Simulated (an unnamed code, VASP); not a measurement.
Two plane-wave programs on BP

```
CELL_PARAMETERS angstrom
3.24847 0.00000 0.00000
-1.62423 2.81325 0.00000
0.00000 0.00000 22.80000
ATOMIC_POSITIONS crystal
B 0.33333 0.66667 0.33156
P 0.66667 0.33333 0.33189
```

Alike in both runs: task single point; functional PBE; dispersion D3(BJ); k mesh 12 × 12 × 1; occupations gaussian, width 0.04 eV; no spin polarisation.

|  | VASP | unnamed code |
| --- | --- | --- |
| version | VASP 6.6.1 | unnamed code |
| potentials or method | VASP PAW PBE potentials, release 64 (B, P), cutoff 420 eV | scalar-relativistic, plane waves, PAW |
| valence electrons in the cell | 8 | 8 |

The unnamed code gave:

| Quantity | Value |
| --- | --- |
| gap on the k mesh at the Fermi level (eV) | 0.93 |
| least direct gap on the mesh (eV) | 0.93 |
| rms of the force components (eV/Å) | 0.012 |

Estimate VASP's values.

gap on the k mesh at the Fermi level (eV): 0.94; least direct gap on the mesh (eV): 0.94; rms of the force components (eV/Å): 0.012.

Atom by atom the forces differ by 0.000 eV/Å (rms over components). The unnamed code's warnings: xc potential rough in thin density.

Cost of the runs:

|  | VASP | unnamed code |
| --- | --- | --- |
| wall time | not given | 3 s |
| run on | 1 core | 2 threads |
| processor | Intel Xeon 6975P-C (Granite Rapids) | Intel Xeon Platinum 8175M (Skylake/Cascade Lake) |
| launch command | `mpirun -np 1 vasp_std > vasp.out` | `dft run input.yaml --threads 2 --pin off --max-ram 5120MiB --backend cpu --events-out ev --progress --plain --runs-dir out` |

Each time is that of a single run on a shared host, so it is rough. A run may also have computed things that aren't shown. The unnamed code was a development build.
